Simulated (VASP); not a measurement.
# AlFe3B (P4mm) in VASP: a series of runs, part 2 of 2

VASP 6.6.1. The steps go on from the part before.

## Step 3: Single point, PBE, collinear spin, ferromagnetic start

This run uses another cell than the first one, of 13.01 Å³/atom.

Contents of INCAR:

```
SYSTEM = AlFe3B
  ALGO = Normal
  EDIFF = 1E-6
  ENCUT = 520
  GGA = PE
  ISIF = 2
  ISMEAR = 0
  ISPIN = 2
  LASPH = .TRUE.
  LCHARG = .FALSE.
  LMAXMIX = 4
  LORBIT = 11
  LREAL = .FALSE.
  LWAVE = .FALSE.
  MAGMOM = 0 4 4 4 0
  NBANDS = 27
  NELM = 150
  PREC = Accurate
  SIGMA = 0.1
```

Contents of KPOINTS:

```
k-points
0
G
  6 6 4
  0 0 0
```

Contents of POSCAR:

```
AlFe3B
1.0
    3.1860027186      0.0000000000      0.0000000000
    0.0000000000      3.1860027186      0.0000000000
    0.0000000000      0.0000000000      6.4066348212
Al Fe B
1 3 1
Direct
    0.5000000000      0.5000000000      0.5258693509
    0.5000000000      0.5000000000      0.9047093834
    0.5000000000      0.0000000000      0.2126544567
    0.0000000000      0.5000000000      0.2126544567
    0.0000000000      0.0000000000     -0.0221878078
```

Potentials or basis: VASP PAW PBE potentials, release 64 (Al, Fe, B).

Started as:

```sh
> cat potpaw_PBE.64/Al/POTCAR potpaw_PBE.64/Fe/POTCAR potpaw_PBE.64/B/POTCAR > POTCAR
> mpirun -np 1 vasp_std > vasp.out
```

It took 2.7 min on 1 thread of Intel Xeon 6975P-C (Granite Rapids), shared host; peak memory 0.23 GiB.

Results (log left out):

| Property | Result |
| --- | --- |
| Free energy | -33.8008 eV |
| Pressure | 0.0 GPa |
| Largest force | 0.036 eV/Å |
| Net moment | 5.65 μB per cell |
| Site moments | Al -0.05; Fe +2.10, +1.91 (each value once); B -0.14 μB |
| Valence electrons inside the program's atomic spheres | Al 0.78; Fe 7.13, 7.59 (each value once); B 1.69 |

Forces in eV/Å, atoms in the order of the input:
```
Al   0.000  0.000  0.019
Fe   0.000  0.000 -0.005
Fe   0.000  0.000  0.011
Fe   0.000  0.000  0.011
B    0.000  0.000 -0.036
```

Stress tensor (GPa, compression positive):
```
-0.27  0.00  0.00
 0.00 -0.27  0.00
 0.00  0.00  0.39
```

Levels at points of the mesh, in eV from the Fermi level:
Spin up:
```
           k point  band 14  band 15  band 16  band 17  band 18  band 19  band 20  band 21  band 22  band 23
(0.00, 0.00, 0.00)    -0.90    -0.90    -0.83    -0.19     1.45     2.24     2.24     3.69     6.98     7.11
(0.50, 0.00, 0.00)    -1.61    -1.48    -1.42    -1.07    -0.69    -0.27     0.71     1.40     5.38     6.60
(0.50, 0.50, 0.00)    -1.30    -0.73    -0.47    -0.46    -0.18    -0.18     1.43     1.76     1.76     2.37
(0.00, 0.00, 0.50)    -0.92    -0.92    -0.86    -0.20     1.45     1.83     2.42     2.42     6.53     6.53
(0.50, 0.00, 0.50)    -1.61    -1.44    -1.40    -1.10    -1.04    -0.84     2.53     3.10     4.78     5.38
(0.50, 0.50, 0.50)    -1.47    -1.28    -1.16    -1.16    -0.73    -0.46     1.31     2.16     2.41     2.41
```
Spin down:
| k point | band 8 | band 9 | band 10 | band 11 | band 12 | band 13 | band 14 | band 15 | band 16 | band 17 |
| --- | --- | --- | --- | --- | --- | --- | --- | --- | --- | --- |
| (0.00, 0.00, 0.00) | -1.85 | -1.45 | -0.84 | -0.02 | 0.47 | 0.47 | 0.99 | 0.99 | 1.06 | 2.47 |
| (0.50, 0.00, 0.00) | -1.59 | -1.35 | -1.21 | -0.75 | -0.73 | 0.19 | 0.29 | 0.50 | 0.53 | 0.78 |
| (0.50, 0.50, 0.00) | -2.09 | -1.01 | -1.01 | -0.77 | 0.16 | 0.16 | 0.54 | 0.80 | 1.03 | 1.03 |
| (0.00, 0.00, 0.50) | -1.41 | -1.38 | -0.87 | -0.02 | 0.39 | 0.39 | 0.98 | 0.98 | 0.98 | 2.47 |
| (0.50, 0.00, 0.50) | -1.57 | -1.35 | -1.18 | -0.74 | -0.72 | -0.15 | 0.31 | 0.57 | 0.66 | 1.04 |
| (0.50, 0.50, 0.50) | -1.92 | -1.17 | -1.17 | -1.02 | -0.53 | 0.25 | 0.25 | 0.77 | 0.77 | 0.80 |

## Step 4: Relaxation of cell and atoms, PBE, collinear spin, ferromagnetic start

Contents of INCAR:

```
SYSTEM = AlFe3B
PREC = Accurate ; ENCUT = 600
EDIFF = 1E-6 ; ISMEAR = 0
SIGMA = 0.1 ; LREAL = .False.
LASPH = .True. ; NELM = 150
ALGO = Normal ; ISIF = 3
LWAVE = .False. ; LCHARG = .False.
ISPIN = 2 ; MAGMOM = 0 4 4 4 0
LORBIT = 11 ; LMAXMIX = 4
GGA = PE ; IBRION = 2
NSW = 90 ; EDIFFG = -0.04
```

Contents of KPOINTS:

```
Automatic mesh
0
Gamma
  6 6 4
  0 0 0
```

Contents of POSCAR:

```
AlFe3B
1.0
    3.5752166500      0.0000000000      0.0000000000
    0.0000000000      3.5752166500      0.0000000000
    0.0000000000      0.0000000000      4.7928189800
Al Fe B
1 3 1
Direct
    0.5000000000      0.5000000000      0.4424666200
    0.5000000000      0.5000000000      0.9707763800
    0.5000000000      0.0000000000      0.1860750300
    0.0000000000      0.5000000000      0.1860750300
    0.0000000000      0.0000000000      0.0483067800
```

Started as:

```sh
> cat potpaw_PBE.64/Al/POTCAR potpaw_PBE.64/Fe/POTCAR potpaw_PBE.64/B/POTCAR > POTCAR
> mpirun -np 1 vasp_std > vasp.out
```

Wall time 50 min (1 thread of Intel Xeon 6975P-C (Granite Rapids), shared host); peak memory 0.29 GiB.

The run converged. Its results:

* Free energy: -33.7932 eV
* Relaxed volume: 13.00 Å³/atom
* Relaxed cell: a = 3.183 Å, b = 3.183 Å, c = 6.417 Å, α = 90.00°, β = 90.00°, γ = 90.00°
* Space group after relaxing (to 0.1 Å): P4mm (No. 99)
* Energy gained by relaxing: 771.1 meV/atom
* Ionic steps: 32
* Pressure after relaxing: -0.2 GPa
* Largest force after relaxing: 0.031 eV/Å
* Net moment: 5.66 μB per cell
* Site moments: Al -0.05; Fe +2.10, +1.91 (each value once); B -0.14 μB
* Valence electrons inside the program's atomic spheres: Al 0.78; Fe 7.13, 7.59 (each value once); B 1.69

Forces in eV/Å, atoms in the order of the input:
```
Al   0.000  0.000 -0.021
Fe   0.000  0.000  0.009
Fe   0.000  0.000  0.021
Fe   0.000  0.000  0.021
B    0.000  0.000 -0.031
```

Step by step:
| step | energy change (eV) | largest force (eV/Å) | pressure (GPa) | volume (Å³) |
| --- | --- | --- | --- | --- |
| 1 | 0.0000 | 8.0753 | 50.31 | 61.26 |
| 2 | 0.8037 | 4.9602 | -14.99 | 102.09 |
| 3 | -2.6219 | 1.0829 | -3.79 | 75.63 |
| 4 | -2.6642 | 0.9431 | -1.40 | 74.22 |
| 5 | -2.6733 | 0.8278 | 0.72 | 73.16 |
| 6 | -2.6731 | 0.8560 | 0.20 | 73.41 |
| 7 | -2.8645 | 0.4402 | -0.08 | 74.46 |
| 8 | -2.9313 | 0.6882 | 0.42 | 75.58 |
| 9 | -2.9322 | 0.6423 | 0.33 | 75.48 |
| 10 | -2.9697 | 0.2362 | -1.10 | 76.10 |
| 11 | -2.9862 | 0.0962 | -1.94 | 76.75 |
| 12 | -2.9632 | 0.6112 | -3.79 | 77.99 |
| 13 | -2.9886 | 0.1114 | -2.17 | 76.98 |
| 14 | -3.0143 | 0.4126 | -0.02 | 75.46 |
| 15 | -3.0164 | 0.5197 | 0.73 | 74.93 |
| 16 | -3.0405 | 0.5479 | 0.73 | 74.43 |
| 17 | -3.0690 | 0.6997 | 0.89 | 73.60 |
| 18 | -3.2409 | 1.5836 | 0.99 | 71.77 |
| 19 | -3.5857 | 1.5167 | 0.59 | 67.46 |
| 20 | -3.5743 | 1.7562 | 0.25 | 68.61 |
| 21 | -3.5925 | 1.6377 | 0.19 | 67.96 |
| 22 | -3.6061 | 1.4420 | -0.09 | 67.74 |
| 23 | -3.6086 | 1.3259 | -0.19 | 67.62 |
| 24 | -3.6273 | 1.2595 | -0.37 | 67.59 |
| 25 | -3.6781 | 1.0622 | -0.87 | 67.50 |
| 26 | -3.7557 | 0.6878 | -1.73 | 67.32 |
| 27 | -3.8226 | 0.3706 | -2.96 | 66.92 |
| 28 | -3.8434 | 0.3570 | -0.82 | 65.73 |
| 29 | -3.8466 | 0.3466 | 0.58 | 65.08 |
| 30 | -3.8514 | 0.2149 | 0.40 | 65.03 |
| 31 | -3.8550 | 0.0712 | 0.18 | 64.92 |
| 32 | -3.8553 | 0.0313 | -0.15 | 65.02 |

Final structure:
```
Al Fe B
1.0
     3.18313    0.00000    0.00000
     0.00000    3.18313    0.00000
     0.00000    0.00000    6.41737
Al Fe B
1 3 1
Cartesian
  1.5916 1.5916 3.3775
  1.5916 1.5916 5.8050
  1.5916 0.0000 1.3639
  0.0000 1.5916 1.3639
  0.0000 0.0000 6.2745
```

Levels at points of the mesh, in eV from the Fermi level:
Spin up:
```tsv
k point	band 14	band 15	band 16	band 17	band 18	band 19	band 20	band 21	band 22	band 23
(0.00, 0.00, 0.00)	-0.90	-0.90	-0.83	-0.19	1.46	2.25	2.25	3.66	6.96	7.12
(0.50, 0.00, 0.00)	-1.61	-1.48	-1.42	-1.08	-0.70	-0.28	0.71	1.39	5.40	6.58
(0.50, 0.50, 0.00)	-1.30	-0.72	-0.46	-0.46	-0.18	-0.18	1.44	1.76	1.76	2.38
(0.00, 0.00, 0.50)	-0.91	-0.91	-0.86	-0.19	1.46	1.81	2.43	2.43	6.54	6.54
(0.50, 0.00, 0.50)	-1.61	-1.44	-1.40	-1.10	-1.04	-0.84	2.51	3.09	4.76	5.35
(0.50, 0.50, 0.50)	-1.46	-1.27	-1.16	-1.16	-0.72	-0.46	1.32	2.17	2.41	2.41
```
Spin down:
| k point | band 9 | band 10 | band 11 | band 12 | band 13 | band 14 | band 15 | band 16 |
| --- | --- | --- | --- | --- | --- | --- | --- | --- |
| (0.00, 0.00, 0.00) | -1.45 | -0.86 | -0.02 | 0.47 | 0.47 | 1.00 | 1.00 | 1.07 |
| (0.50, 0.00, 0.00) | -1.35 | -1.21 | -0.74 | -0.73 | 0.18 | 0.29 | 0.50 | 0.53 |
| (0.50, 0.50, 0.00) | -1.01 | -1.01 | -0.77 | 0.17 | 0.17 | 0.54 | 0.81 | 1.03 |
| (0.00, 0.00, 0.50) | -1.41 | -0.89 | -0.02 | 0.40 | 0.40 | 0.98 | 0.99 | 0.99 |
| (0.50, 0.00, 0.50) | -1.35 | -1.19 | -0.74 | -0.72 | -0.16 | 0.30 | 0.58 | 0.66 |
| (0.50, 0.50, 0.50) | -1.17 | -1.17 | -1.01 | -0.53 | 0.25 | 0.25 | 0.77 | 0.77 |

Caveat: a cell axis changed by over 15 % at a fixed basis, so the end point is rough.

## Step 5: Overview

```tsv
task	cell	cutoff (eV)	gap on the mesh (eV)	pressure (GPa)	moment (μB)	largest force (eV/Å)
single point	a = 3.575, b = 3.575, c = 4.793 Å, 5 atoms, atomic positions A	520	none	50.4	3.85	8.08
single point	a = 3.186, b = 3.186, c = 6.407 Å, 5 atoms, atomic positions B	520	none	0.0	5.65	0.04
relaxation of cell and atoms	relaxed from a = 3.575, b = 3.575, c = 4.793 Å, 5 atoms, atomic positions A	600	none	-0.2	5.66	0.03
```

Alike in all rows: level PBE; potentials or basis VASP PAW PBE potentials, release 64 (Al, Fe, B); spin collinear, ferromagnetic start; k mesh 6 × 6 × 4; smearing gaussian 0.1 eV.

Caveats: the cell stands under pressure (at least some runs); forces of over 1 eV/Å act on the atoms, so gaps and moduli don't describe the material at rest (at least some runs); a cell axis changed by over 15 % at a fixed basis, so the end point is rough (at least some runs).

Absolute energies hang on the potentials; compare differences alone.
